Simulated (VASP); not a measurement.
# SiC (F-43m) in VASP: single point with LDA

Aim: the single point of SiC with LDA.

Everything below comes from runs of VASP 6.6.1. Logs are shortened: lines on timing, memory, paths and dates and some standing lists are left out, and cuts for length are marked.

## 1. The cell of the first run

It takes space group F-43m (No. 216, cubic). The conventional cell has a = 4.358 Å, b = 4.358 Å, c = 4.358 Å, α = 90.00°, β = 90.00°, γ = 90.00°. Within 2.5 Å of Si (site symmetry -43m) lie 4 C at 1.89 Å. Within 2.5 Å of C (site symmetry -43m) lie 4 Si at 1.89 Å.

## 2. Single point, LDA

The input, INCAR:

```
SYSTEM = SiC
PREC = Accurate
ENCUT = 600
EDIFF = 1E-6
ISMEAR = 0
SIGMA = 0.1
LREAL = .False.
LASPH = .True.
NELM = 120
ALGO = Normal
ISIF = 2
LWAVE = .False.
LCHARG = .False.
GGA = CA
NBANDS = 11
GGA_COMPAT = .False.
```

The input, KPOINTS:

```
Automatic mesh
0
Gamma
  8 8 8
  0 0 0
```

The input, POSCAR:

```
SiC
1.0
    0.0000000000      2.1790000000      2.1790000000
    2.1790000000      0.0000000000      2.1790000000
    2.1790000000      2.1790000000      0.0000000000
Si C
1 1
Direct
    0.0000000000      0.0000000000      0.0000000000
    0.2500000000      0.2500000000      0.2500000000
```

Potentials or basis: VASP PAW LDA potentials, release 64 (Si, C).

The run is started by

```
cat potpaw_LDA.64/Si/POTCAR potpaw_LDA.64/C/POTCAR > POTCAR
mpirun -np 1 vasp_std > vasp.out
```

OUTCAR:

```text
SYSTEM = SiC
   PREC = Accurate
   ENCUT = 600
   EDIFF = 1E-6
   ISMEAR = 0
   LREAL = .False.
   LASPH = .True.
   NELM = 120
   ISIF = 2
   GGA = CA

 ion  position               nearest neighbor table
   1  0.000  0.000  0.000-   2 1.89   2 1.89   2 1.89   2 1.89
   2  0.250  0.250  0.250-   1 1.89   1 1.89   1 1.89   1 1.89

  LATTYP: Found a face centered cubic cell.
 ALAT       =     4.3580000000

  Lattice vectors:

 A1 = (   0.0000000000,   2.1790000000,   2.1790000000)
 A2 = (   2.1790000000,   0.0000000000,   2.1790000000)
 A3 = (   2.1790000000,   2.1790000000,   0.0000000000)

Analysis of symmetry for initial positions (statically):
=====================================================================
 Subroutine PRICEL returns:
 Original cell was already a primitive cell.

 Routine SETGRP: Setting up the symmetry group for a
 face centered cubic supercell.

 Subroutine GETGRP returns: Found 24 space group operations
 (whereof 24 operations were pure point group operations)
 out of a pool of 48 trial point group operations.

The static configuration has the point symmetry T_d .

Analysis of symmetry for dynamics (positions and initial velocities):
=====================================================================
 Subroutine PRICEL returns:
 Original cell was already a primitive cell.

 Routine SETGRP: Setting up the symmetry group for a
 face centered cubic supercell.

 Subroutine GETGRP returns: Found 24 space group operations
 (whereof 24 operations were pure point group operations)
 out of a pool of 48 trial point group operations.

The dynamic configuration has the point symmetry T_d .

 Subroutine INISYM returns: Found 24 space group operations
 (whereof 24 operations are pure point group operations),
 and found     1 'primitive' translations

----------------------------------------------------------------------------------------

                                     Primitive cell

  volume of cell :      20.6920

  direct lattice vectors                    reciprocal lattice vectors
     0.000000000  2.179000000  2.179000000    -0.229463056  0.229463056  0.229463056
     2.179000000  0.000000000  2.179000000     0.229463056 -0.229463056  0.229463056
     2.179000000  2.179000000  0.000000000     0.229463056  0.229463056 -0.229463056

  length of vectors
     3.081571352  3.081571352  3.081571352     0.397441672  0.397441672  0.397441672

  position of ions in fractional coordinates (direct lattice)
     0.000000000  0.000000000  0.000000000
     0.250000000  0.250000000  0.250000000

  ion indices of the primitive-cell ions
   primitive index   ion index
                 1           1
                 2           2

----------------------------------------------------------------------------------------

 KPOINTS: Automatic mesh

Automatic generation of k-mesh.
 Grid dimensions read from file:
 generate k-points for:    8    8    8

 Generating k-lattice:

  Cartesian coordinates                     Fractional coordinates (reciprocal lattice)
    -0.028682882  0.028682882  0.028682882     0.125000000  0.000000000  0.000000000
     0.028682882 -0.028682882  0.028682882     0.000000000  0.125000000  0.000000000
     0.028682882  0.028682882 -0.028682882     0.000000000  0.000000000  0.125000000

  Length of vectors
     0.049680209  0.049680209  0.049680209

  Shift w.r.t. Gamma in fractional coordinates (k-lattice)
     0.000000000  0.000000000  0.000000000

 Subroutine IBZKPT returns following result:
 ===========================================

 Found     29 irreducible k-points:

 Following reciprocal coordinates:
            Coordinates               Weight
  0.000000  0.000000  0.000000      1.000000
  0.125000  0.000000  0.000000      8.000000
  0.250000  0.000000  0.000000      8.000000
  0.375000  0.000000  0.000000      8.000000
  0.500000  0.000000  0.000000      4.000000
  0.125000  0.125000  0.000000      6.000000
[... 16 lines left out ...]
  0.500000  0.250000  0.125000     48.000000
 -0.375000  0.250000  0.125000     24.000000
 [... further k-points ...]
   k-points           NKPTS =     29   k-points in BZ     NKDIM =     29   number of bands    NBANDS=     11
   number of dos      NEDOS =    301   number of ions     NIONS =      2
   total plane-waves  NPLWV =  21952
   dimension x,y,z NGX =    28 NGY =   28 NGZ =   28
   dimension x,y,z NGXF=    56 NGYF=   56 NGZF=   56
   ions per type =               1   1
   NGX,Y,Z   is equivalent  to a cutoff of  15.11, 15.11, 15.11 a.u.
   NGXF,Y,Z  is equivalent  to a cutoff of  30.21, 30.21, 30.21 a.u.
 SYSTEM =  SiC
   PREC   = accura    normal or accurate (medium, high low for compatibility)
   ISTART =      0    job   : 0-new  1-cont  2-samecut
   ICHARG =      2    charge: 1-file 2-atom 10-const
   ISPIN  =      1    spin polarized calculation?
   LNONCOLLINEAR =      F non collinear calculations
   LSORBIT =      F    spin-orbit coupling
   LASPH  =      T    aspherical Exc in radial PAW
   ENCUT  =  600.0 eV  44.10 Ry    6.64 a.u.   6.15  6.15  6.15*2*pi/ulx,y,z
   NELM   =    120;   NELMIN=  2; NELMDL= -5     # of ELM steps
   EDIFF  = 0.1E-05   stopping-criterion for ELM
   LREAL  =      F    real-space projection
   EDIFFG = 0.1E-04   stopping-criterion for IOM
   NSW    =      0    number of steps for IOM
   IBRION =     -1    ionic relax: 0-MD 1-quasi-New 2-CG
   NFREE  =      0    steps in history (QN), initial steepest desc. (CG)
   ISIF   =      2    stress and relaxation
   ISYM   =      2    0-nonsym 1-usesym 2-fastsym
   POTIM  = 0.5000    time-step for ionic-motion
   TEBEG  =    0.0;   TEEND  =   0.0 temperature during run
   PSTRESS=    0.0 pullay stress
   NELECT =       8.0000    total number of electrons
   NUPDOWN=      -1.0000    fix difference up-down
   EMIN   =  10.00;   EMAX   =-10.00  energy-range for DOS
   EFERMI =   0.00;   METHOD = LEGACY
   ISMEAR =     0;   SIGMA  =   0.10  broadening in eV -4-tet -1-fermi 0-gaus
   EFERMI_NEDOS =   21; number of points for ismear=-14 and -15
   IALGO  =     38    algorithm
   IMIX   =      4    mixing-type and parameters
     AMIX     =   0.40;   BMIX     =  1.00
     AMIX_MAG =   1.60;   BMIX_MAG =  1.00
  volume/ion in A,a.u.               =      10.35        69.82
  Fermi-wavevector in a.u.,A,eV,Ry     =   1.192626  2.253736 19.352338  1.422357
  Thomas-Fermi vector in A             =   2.328660
   LORBIT       =      0    0 simple, 1 ext, 2 COOP (PROOUT), +10 PAW based schemes
   GGA     = CA    functional components
   LHFCALC =     F    Hartree Fock is set to
   AEXX    =    0.0000 exact exchange contribution
   IVDW    =     0    specifies the selected vdW correction
   LEPSILON=     F    determine dielectric tensor
   LRPA    =     F    only Hartree local field effects (RPA)
 non-spin polarized calculation
 Gauss-broadening in eV      SIGMA  =   0.10
  energy-cutoff  :      600.00
  volume of cell :       20.69
 maximum number of plane-waves:       701
 NGX is ok and might be reduce to    28

 number of electron       8.0000000 magnetization

 Free energy of the ion-electron system (eV)
  ---------------------------------------------------
  ext. energy  EPLUGINS =         0.00000000
  ---------------------------------------------------
  free energy    TOTEN  =       -16.63888032 eV

  energy without entropy =      -16.63888032  energy(sigma->0) =      -16.63888032

 E-fermi :   8.5837     XC(G=0): -11.5564

 val. band max:        8.0617148185   @ k =   0.0000   0.0000   0.0000
 cond. band min:       9.3659739191   @ k =   0.5000   0.5000   0.0000
 fundamental gap:      1.3042591006
 Fermi energy:         8.5836838754

 k-point     1 :       0.0000    0.0000    0.0000
  band No.  band energies     occupation
      1      -7.2543      2.00000
      2       8.0617      2.00000
      3       8.0617      2.00000
      4       8.0617      2.00000
      5      14.3528      0.00000
      6      15.2534      0.00000
      7      15.2534      0.00000
      8      15.2534      0.00000
      9      22.5213      0.00000
     10      22.5213      0.00000
     11      24.2316      0.00000

 k-point     2 :       0.1250    0.0000    0.0000
  band No.  band energies     occupation
      1      -6.9485      2.00000
      2       6.5915      2.00000
      3       7.8597      2.00000
      4       7.8597      2.00000
      5      14.5165      0.00000
      6      15.6035      0.00000
      7      15.6035      0.00000
      8      15.8185      0.00000
      9      21.2842      0.00000
     10      21.2842      0.00000
     11      23.9099      0.00000

 k-point     3 :       0.2500    0.0000    0.0000
  band No.  band energies     occupation
      1      -6.0531      2.00000
      2       3.7908      2.00000
      3       7.4534      2.00000
      4       7.4534      2.00000
      5      14.0037      0.00000
      6      15.8582      0.00000
      7      15.8582      0.00000
      8      17.3139      0.00000
      9      21.0978      0.00000
     10      21.0978      0.00000
     11      23.0132      0.00000

 k-point     4 :       0.3750    0.0000    0.0000
  band No.  band energies     occupation
      1      -4.6837      2.00000
      2       1.0423      2.00000
      3       7.1261      2.00000
      4       7.1261      2.00000
      5      13.5920      0.00000
      6      15.4409      0.00000
      7      15.4409      0.00000
      8      17.9524      0.00000
      9      23.0517      0.00000
     10      23.0517      0.00000
     11      23.3722      0.00000
[... 239 lines left out ...]
 k-point    22 :       0.3750    0.2500    0.1250
  band No.  band energies     occupation
      1      -5.2740      2.00000
      2       3.6194      2.00000
      3       5.1878      2.00000
      4       6.7852      2.00000
      5      13.3395      0.00000
      6      15.5920      0.00000
      7      16.4356      0.00000
      8      18.0010      0.00000
      9      20.1920      0.00000
     10      23.9132      0.00000
     11      27.3556      0.00000

 k-point    23 :       0.5000    0.2500    0.1250
  band No.  band energies     occupation
      1      -3.9553      2.00000
      2       1.5696      2.00000
      3       4.4578      2.00000
      4       6.1309      2.00000
      5      13.2800      0.00000
      6      15.5663      0.00000
      7      17.1434      0.00000
      8      18.3914      0.00000
      9      21.2917      0.00000
     10      24.3813      0.00000
     11      27.2324      0.00000

 k-point    24 :      -0.3750    0.2500    0.1250
  band No.  band energies     occupation
      1      -2.9772      2.00000
      2       0.2180      2.00000
      3       4.3520      2.00000
      4       5.7915      2.00000
      5      13.2207      0.00000
      6      15.2555      0.00000
      7      18.0887      0.00000
      8      18.9214      0.00000
      9      21.3190      0.00000
     10      24.1403      0.00000
     11      27.1943      0.00000

 [... further k-points ...]
[... 5 lines left out ...]
  --------------------------------------------------------------------------------------
  -------------------------------------------------------------------------------------
  Total       -0.5386406     -0.5386406     -0.5386406     -0.0000000     -0.0000000     -0.0000000
  in kB      -41.7069075    -41.7069075    -41.7069075     -0.0000000     -0.0000000     -0.0000000
  external PRESSURE =     -41.7069075 kB  Pullay stress =       0.0000000 kB

 VOLUME and BASIS-vectors are now :
 -----------------------------------------------------------------------------
  energy-cutoff  :      600.00
  volume of cell :       20.69
      direct lattice vectors                 reciprocal lattice vectors
     0.000000000  2.179000000  2.179000000    -0.229463056  0.229463056  0.229463056
     2.179000000  0.000000000  2.179000000     0.229463056 -0.229463056  0.229463056
     2.179000000  2.179000000  0.000000000     0.229463056  0.229463056 -0.229463056

 POSITION                                       TOTAL-FORCE (eV/Angst)
 -----------------------------------------------------------------------------------
      0.00000      0.00000      0.00000        -0.000000     -0.000000     -0.000000
      1.08950      1.08950      1.08950         0.000000      0.000000      0.000000
 -----------------------------------------------------------------------------------
    total drift:                               -0.000000     -0.000000     -0.000000

  FREE ENERGIE OF THE ION-ELECTRON SYSTEM (eV)
  ---------------------------------------------------
  free  energy   TOTEN  =       -16.6388803213 eV

  energy  without entropy=      -16.6388803213  energy(sigma->0) =      -16.63888032
```

It took 7.4 s on 1 thread of Intel Xeon 8481C, shared host; peak memory 0.13 GiB.

Results:

```
Free energy            : -16.6389 eV
Pressure               : -4.2 GPa
Band gap on the k mesh : 1.30 eV (least direct gap 4.50 eV)
```

Caveat: the cell stands under tension. A k mesh can miss the band edges.
